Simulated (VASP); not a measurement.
Here is a VASP 6.6.1 calculation.

The input POSCAR:

```
BaTiO3
1.0
    3.9600700500      0.0000000000      0.0000000000
    0.0000000000      3.9600700500      0.0000000000
    0.0000000000      0.0000000000      3.9600700500
Ba Ti O
1 1 3
Direct
    0.5000000000      0.5000000000      0.5000000000
    0.0000000000      0.0000000000      0.0000000000
    0.0000000000      0.0000000000      0.5000000000
    0.5000000000      0.0000000000      0.0000000000
    0.0000000000      0.5000000000      0.0000000000
```

Contents of INCAR.step1:

```
SYSTEM = BaTiO3
PREC = Accurate
ENCUT = 1000
EDIFF = 1E-5
ISMEAR = -1
SIGMA = 0.1
LREAL = .False.
LASPH = .True.
NELM = 120
ALGO = Normal
ISIF = 2
LWAVE = .True.
NBANDS = 28
GGA = PE
GGA_COMPAT = .False.
```

Contents of INCAR.step2:

```
SYSTEM = BaTiO3
PREC = Accurate
ENCUT = 1000
EDIFF = 1E-6
ISMEAR = -1
SIGMA = 0.1
LREAL = .False.
LASPH = .True.
NELM = 120
ALGO = Normal
ISIF = 2
LWAVE = .False.
LCHARG = .True.
GGA = PE
LHFCALC = .True.
HFSCREEN = 0.2079
PRECFOCK = Normal
LELF = .True.
LVHAR = .True.
NBANDS = 28
ISTART = 1
GGA_COMPAT = .False.
```

File KPOINTS:

```
Automatic mesh
0
Gamma
  2 2 2
  0 0 0
```

Potentials or basis: VASP PAW PBE potentials, release 64 (Ba_sv, Ti_sv, O_h).

The run is started by

```bash
$ cat potpaw_PBE.64/Ba_sv/POTCAR potpaw_PBE.64/Ti_sv/POTCAR potpaw_PBE.64/O_h/POTCAR > POTCAR
$ cp INCAR.step1 INCAR
$ mpirun -np 1 vasp_std > vasp.out
$ cp INCAR.step2 INCAR
$ mpirun -np 1 vasp_std > vasp.out
```

(1) Estimate the pressure.

(2) What does it give for the band gap on the k mesh?

Answers

(1) 6.3 GPa.

(2) 2.89 eV (least direct gap 3.04 eV).

Caveat: the k points lie up to 0.79 Å⁻¹ apart; the PAW data sets were made with another functional, which shifts forces and pressure a little; spin-orbit coupling is left out, which moves the levels of the heavy elements.

Cost: the HSE06 single point behind this (5 atoms in its input) needed 11 min (wall time) on one MPI rank of Intel Xeon Platinum 8259CL (Skylake/Cascade Lake). The host was shared, so the time is rough.
